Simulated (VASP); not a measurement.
# V (P6/mmm) in VASP: notebook

Runs on V. Level: PBE. Tasks: single point.

Everything below comes from runs of VASP 6.6.1. Logs are shortened: lines on timing, memory, paths and dates and some standing lists are left out, and cuts for length are marked.

## Step 1: The cell of the first run

Symmetry: P6/mmm, No. 191, hexagonal system. The conventional cell has a = 4.267 Å, b = 4.267 Å, c = 2.290 Å, α = 90.00°, β = 90.00°, γ = 120.00°. Within 3.0 Å of V (site symmetry 6/mmm) lie 14 V at 2.29 to 2.72 Å. V (site symmetry -6m2) has 11 V at 2.29 to 2.72 Å within 3.0 Å.

This isn't the form of V at room conditions, which is bcc.

## Step 2: Single point, PBE (12.04 Å³/atom)

Contents of INCAR:

```
SYSTEM = V
ALGO = Normal
EDIFF = 1E-7
ENCUT = 520
GGA = PE
ISIF = 2
ISMEAR = -1
LASPH = .TRUE.
LCHARG = .FALSE.
LREAL = .FALSE.
LWAVE = .FALSE.
NBANDS = 26
NELM = 100
PREC = Accurate
SIGMA = 0.1
```

Contents of KPOINTS:

```
k-points
0
G
  11 11 17
  0 0 0
```

Contents of POSCAR:

```
V
1.0
    4.2670049236      0.0000000000      0.0000000000
   -2.1335024618      3.6953346619      0.0000000000
    0.0000000000      0.0000000000      2.2902989615
V
3
Direct
    1.0000000000      1.0000000000      0.0000000000
    0.3333333333      0.6666666667      0.5000000000
    0.6666666667      0.3333333333      0.5000000000
```

Potentials or basis: VASP PAW PBE potentials, release 64 (V_sv).

Started as:

```console
> cat potpaw_PBE.64/V_sv/POTCAR > POTCAR
> mpirun -np 1 vasp_std > vasp.out
```

OUTCAR:

```text
SYSTEM = V
   EDIFF = 1E-7
   ENCUT = 520
   GGA = PE
   ISIF = 2
   ISMEAR = -1
   LASPH = .TRUE.
   LREAL = .FALSE.
   NELM = 100
   PREC = Accurate

 ion  position               nearest neighbor table
   1  0.000  0.000  0.000-   2 2.72   3 2.72   2 2.72   3 2.72   2 2.72   2 2.72   3 2.72   3 2.72
                             3 2.72   3 2.72   2 2.72   2 2.72
   2  0.333  0.667  0.500-   3 2.46   3 2.46   3 2.46   1 2.72   1 2.72   1 2.72   1 2.72   1 2.72
                             1 2.72
   3  0.667  0.333  0.500-   2 2.46   2 2.46   2 2.46   1 2.72   1 2.72   1 2.72   1 2.72   1 2.72
                             1 2.72

  LATTYP: Found a hexagonal cell.
 ALAT       =     4.2670049236
 C/A-ratio  =     0.5367462664

  Lattice vectors:

 A1 = (   4.2670049236,   0.0000000000,   0.0000000000)
 A2 = (  -2.1335024618,   3.6953346619,   0.0000000000)
 A3 = (   0.0000000000,   0.0000000000,   2.2902989615)

Analysis of symmetry for initial positions (statically):
=====================================================================
 Subroutine PRICEL returns:
 Original cell was already a primitive cell.

 Routine SETGRP: Setting up the symmetry group for a
 hexagonal supercell.

 Subroutine GETGRP returns: Found 24 space group operations
 (whereof 24 operations were pure point group operations)
 out of a pool of 24 trial point group operations.

The static configuration has the point symmetry D_6h.

Analysis of symmetry for dynamics (positions and initial velocities):
=====================================================================
 Subroutine PRICEL returns:
 Original cell was already a primitive cell.

 Routine SETGRP: Setting up the symmetry group for a
 hexagonal supercell.

 Subroutine GETGRP returns: Found 24 space group operations
 (whereof 24 operations were pure point group operations)
 out of a pool of 24 trial point group operations.

The dynamic configuration has the point symmetry D_6h.

 Subroutine INISYM returns: Found 24 space group operations
 (whereof 24 operations are pure point group operations),
 and found     1 'primitive' translations

----------------------------------------------------------------------------------------

                                     Primitive cell

  volume of cell :      36.1135

  direct lattice vectors                    reciprocal lattice vectors
     4.267004924  0.000000000  0.000000000     0.234356420  0.135305742  0.000000000
    -2.133502462  3.695334662  0.000000000     0.000000000  0.270611485  0.000000000
     0.000000000  0.000000000  2.290298962     0.000000000  0.000000000  0.436624221

  length of vectors
     4.267004924  4.267004924  2.290298962     0.270611485  0.270611485  0.436624221

  position of ions in fractional coordinates (direct lattice)
     0.000000000  0.000000000  0.000000000
     0.333333333  0.666666667  0.500000000
     0.666666667  0.333333333  0.500000000

  ion indices of the primitive-cell ions
   primitive index   ion index
                 1           1
                 2           2
                 3           3

----------------------------------------------------------------------------------------

 KPOINTS: k-points

Automatic generation of k-mesh.
 Grid dimensions read from file:
 generate k-points for:   11   11   17

 Generating k-lattice:

  Cartesian coordinates                     Fractional coordinates (reciprocal lattice)
     0.021305129  0.012300522  0.000000000     0.090909091  0.000000000  0.000000000
     0.000000000  0.024601044  0.000000000     0.000000000  0.090909091  0.000000000
     0.000000000  0.000000000  0.025683778     0.000000000  0.000000000  0.058823529

  Length of vectors
     0.024601044  0.024601044  0.025683778

  Shift w.r.t. Gamma in fractional coordinates (k-lattice)
     0.000000000  0.000000000  0.000000000

 Subroutine IBZKPT returns following result:
 ===========================================

 Found    144 irreducible k-points:

 Following reciprocal coordinates:
            Coordinates               Weight
  0.000000  0.000000  0.000000      1.000000
  0.090909 -0.000000  0.000000      6.000000
  0.181818  0.000000  0.000000      6.000000
  0.272727 -0.000000  0.000000      6.000000
  0.363636  0.000000  0.000000      6.000000
  0.454545 -0.000000  0.000000      6.000000
[... 16 lines left out ...]
  0.090909  0.090909  0.058824     12.000000
  0.181818  0.090909  0.058824     24.000000
 [... further k-points ...]
   k-points           NKPTS =    144   k-points in BZ     NKDIM =    144   number of bands    NBANDS=     26
   number of dos      NEDOS =    301   number of ions     NIONS =      3
   total plane-waves  NPLWV =  18432
   dimension x,y,z NGX =    32 NGY =   32 NGZ =   18
   dimension x,y,z NGXF=    64 NGYF=   64 NGZF=   36
   ions per type =               3
   NGX,Y,Z   is equivalent  to a cutoff of  12.47, 12.47, 13.07 a.u.
   NGXF,Y,Z  is equivalent  to a cutoff of  24.93, 24.93, 26.13 a.u.
 SYSTEM =  V
   PREC   = accura    normal or accurate (medium, high low for compatibility)
   ISTART =      0    job   : 0-new  1-cont  2-samecut
   ICHARG =      2    charge: 1-file 2-atom 10-const
   ISPIN  =      1    spin polarized calculation?
   LNONCOLLINEAR =      F non collinear calculations
   LSORBIT =      F    spin-orbit coupling
   LASPH  =      T    aspherical Exc in radial PAW
   ENCUT  =  520.0 eV  38.22 Ry    6.18 a.u.   7.93  7.93  4.26*2*pi/ulx,y,z
   NELM   =    100;   NELMIN=  2; NELMDL= -5     # of ELM steps
   EDIFF  = 0.1E-06   stopping-criterion for ELM
   LREAL  =      F    real-space projection
   EDIFFG = 0.1E-05   stopping-criterion for IOM
   NSW    =      0    number of steps for IOM
   IBRION =     -1    ionic relax: 0-MD 1-quasi-New 2-CG
   NFREE  =      0    steps in history (QN), initial steepest desc. (CG)
   ISIF   =      2    stress and relaxation
   ISYM   =      2    0-nonsym 1-usesym 2-fastsym
   POTIM  = 0.5000    time-step for ionic-motion
   TEBEG  =    0.0;   TEEND  =   0.0 temperature during run
   PSTRESS=    0.0 pullay stress
   NELECT =      39.0000    total number of electrons
   NUPDOWN=      -1.0000    fix difference up-down
   EMIN   =  10.00;   EMAX   =-10.00  energy-range for DOS
   EFERMI =   0.00;   METHOD = LEGACY
   ISMEAR =    -1;   SIGMA  =   0.10  broadening in eV -4-tet -1-fermi 0-gaus
   EFERMI_NEDOS =   21; number of points for ismear=-14 and -15
   IALGO  =     38    algorithm
   IMIX   =      4    mixing-type and parameters
     AMIX     =   0.40;   BMIX     =  1.00
     AMIX_MAG =   1.60;   BMIX_MAG =  1.00
  volume/ion in A,a.u.               =      12.04        81.24
  Fermi-wavevector in a.u.,A,eV,Ry     =   1.679603  3.173990 38.382941  2.821067
  Thomas-Fermi vector in A             =   2.763486
   LORBIT       =      0    0 simple, 1 ext, 2 COOP (PROOUT), +10 PAW based schemes
   GGA     = PE    functional components
   LHFCALC =     F    Hartree Fock is set to
   AEXX    =    0.0000 exact exchange contribution
   IVDW    =     0    specifies the selected vdW correction
   LEPSILON=     F    determine dielectric tensor
   LRPA    =     F    only Hartree local field effects (RPA)
 non-spin polarized calculation
  energy-cutoff  :      520.00
  volume of cell :       36.11
 maximum number of plane-waves:       988
 NGX is ok and might be reduce to    32

 number of electron      38.9999986 magnetization

 Free energy of the ion-electron system (eV)
  ---------------------------------------------------
  ext. energy  EPLUGINS =         0.00000000
  ---------------------------------------------------
  free energy    TOTEN  =       -26.23542382 eV

  energy without entropy =      -26.12751739  energy(sigma->0) =      -26.18147061

 E-fermi :  11.3925     XC(G=0): -13.5070

 val. band max:       11.3920605856   @ k =   0.1818   0.0909   0.1765
 cond. band min:      11.4062679971   @ k =   0.3636   0.1818   0.4118
 fundamental gap:      0.0142074115
 Fermi energy:        11.3924934134

 k-point     1 :       0.0000    0.0000    0.0000
  band No.  band energies     occupation
      1     -52.4879      2.00000
      2     -52.2433      2.00000
      3     -52.1856      2.00000
      4     -26.5195      2.00000
      5     -26.5195      2.00000
      6     -26.3492      2.00000
[... 18 lines left out ...]
     25      14.0773      0.00000
     26      14.0773      0.00000

 k-point     2 :       0.0909   -0.0000    0.0000
  band No.  band energies     occupation
      1     -52.4815      2.00000
      2     -52.2457      2.00000
      3     -52.1898      2.00000
      4     -26.5664      2.00000
      5     -26.5512      2.00000
      6     -26.2959      2.00000
[... 18 lines left out ...]
     25      14.2973      0.00000
     26      14.3170      0.00000

 k-point     3 :       0.1818    0.0000    0.0000
  band No.  band energies     occupation
      1     -52.4628      2.00000
      2     -52.2528      2.00000
      3     -52.2020      2.00000
      4     -26.6429      2.00000
      5     -26.5805      2.00000
      6     -26.2002      2.00000
[... 18 lines left out ...]
     25      14.5257      0.00000
     26      14.5884      0.00000

 k-point     4 :       0.2727   -0.0000    0.0000
  band No.  band energies     occupation
      1     -52.4339      2.00000
      2     -52.2652      2.00000
      3     -52.2194      2.00000
      4     -26.7104      2.00000
      5     -26.5665      2.00000
      6     -26.1015      2.00000
[... 18 lines left out ...]
     25      14.7477      0.00000
     26      14.8477      0.00000

 k-point     5 :       0.3636    0.0000    0.0000
  band No.  band energies     occupation
      1     -52.3977      2.00000
      2     -52.2865      2.00000
      3     -52.2351      2.00000
      4     -26.7590      2.00000
      5     -26.5033      2.00000
      6     -26.0812      2.00000
[... 18 lines left out ...]
     25      14.7101      0.00000
     26      14.9536      0.00000

 k-point     6 :       0.4545   -0.0000    0.0000
  band No.  band energies     occupation
      1     -52.3583      2.00000
      2     -52.3182      2.00000
      3     -52.2432      2.00000
      4     -26.7843      2.00000
      5     -26.4013      2.00000
      6     -26.2284      2.00000
[... 427 lines left out ...]
 k-point    21 :       0.3636    0.0000    0.0588
  band No.  band energies     occupation
      1     -52.3866      2.00000
      2     -52.2767      2.00000
      3     -52.2253      2.00000
      4     -26.7459      2.00000
      5     -26.4938      2.00000
      6     -26.0774      2.00000
[... 18 lines left out ...]
     25      14.5222      0.00000
     26      14.9457      0.00000

 k-point    22 :       0.4545   -0.0000    0.0588
  band No.  band energies     occupation
      1     -52.3476      2.00000
      2     -52.3079      2.00000
      3     -52.2335      2.00000
      4     -26.7709      2.00000
      5     -26.3940      2.00000
      6     -26.2216      2.00000
[... 18 lines left out ...]
     25      14.1678      0.00000
     26      14.6222      0.00000

 k-point    23 :       0.0909    0.0909    0.0588
  band No.  band energies     occupation
      1     -52.4572      2.00000
      2     -52.2415      2.00000
      3     -52.1882      2.00000
      4     -26.6012      2.00000
      5     -26.5770      2.00000
      6     -26.2092      2.00000
[... 18 lines left out ...]
     25      14.4322      0.00000
     26      14.4386      0.00000

 k-point    24 :       0.1818    0.0909    0.0588
  band No.  band energies     occupation
      1     -52.4336      2.00000
      2     -52.2503      2.00000
      3     -52.2036      2.00000
      4     -26.6578      2.00000
      5     -26.5881      2.00000
      6     -26.1184      2.00000
[... 18 lines left out ...]
     25      14.6526      0.00000
     26      14.6773      0.00000

 [... further k-points ...]

------------------------ aborting loop because EDIFF is reached ----------------------------------------

  FORCE on cell =-STRESS in cart. coord.  units (eV):
  Direction    XX          YY          ZZ          XY          YZ          ZX
  --------------------------------------------------------------------------------------
  -------------------------------------------------------------------------------------
  Total        6.4143652      6.4143652      6.8144048      0.0000000      0.0000000      0.0000000
  in kB      284.5739698    284.5739698    302.3217641      0.0000000      0.0000000      0.0000000
  external PRESSURE =     290.4899012 kB  Pullay stress =       0.0000000 kB

 VOLUME and BASIS-vectors are now :
 -----------------------------------------------------------------------------
  energy-cutoff  :      520.00
  volume of cell :       36.11
      direct lattice vectors                 reciprocal lattice vectors
     4.267004924  0.000000000  0.000000000     0.234356420  0.135305742  0.000000000
    -2.133502462  3.695334662  0.000000000     0.000000000  0.270611485  0.000000000
     0.000000000  0.000000000  2.290298962     0.000000000  0.000000000  0.436624221

 POSITION                                       TOTAL-FORCE (eV/Angst)
 -----------------------------------------------------------------------------------
      0.00000      0.00000      0.00000        -0.000000      0.000000      0.000000
     -0.00000      2.46356      1.14515        -0.000000     -0.000000      0.000000
      2.13350      1.23178      1.14515         0.000000      0.000000     -0.000000
 -----------------------------------------------------------------------------------
    total drift:                               -0.000000      0.000000      0.000000

  FREE ENERGIE OF THE ION-ELECTRON SYSTEM (eV)
  ---------------------------------------------------
  free  energy   TOTEN  =       -26.2354238220 eV

  energy  without entropy=      -26.1275173915  energy(sigma->0) =      -26.18147061
```

Wall time 53 s (1 thread of Intel Xeon 6975P-C (Granite Rapids), shared host); peak memory 0.22 GiB.

Results:

```
Free energy            : -26.2354 eV
Pressure               : 29.0 GPa
Band gap on the k mesh : zero (an odd number of electrons rules out a gap without spin polarisation)
```

Stress tensor (GPa, compression positive):
```
28.46  0.00  0.00
 0.00 28.46  0.00
 0.00  0.00 30.23
```

Caveat: the cell stands under pressure.

(Continued in part 2 of 2.)
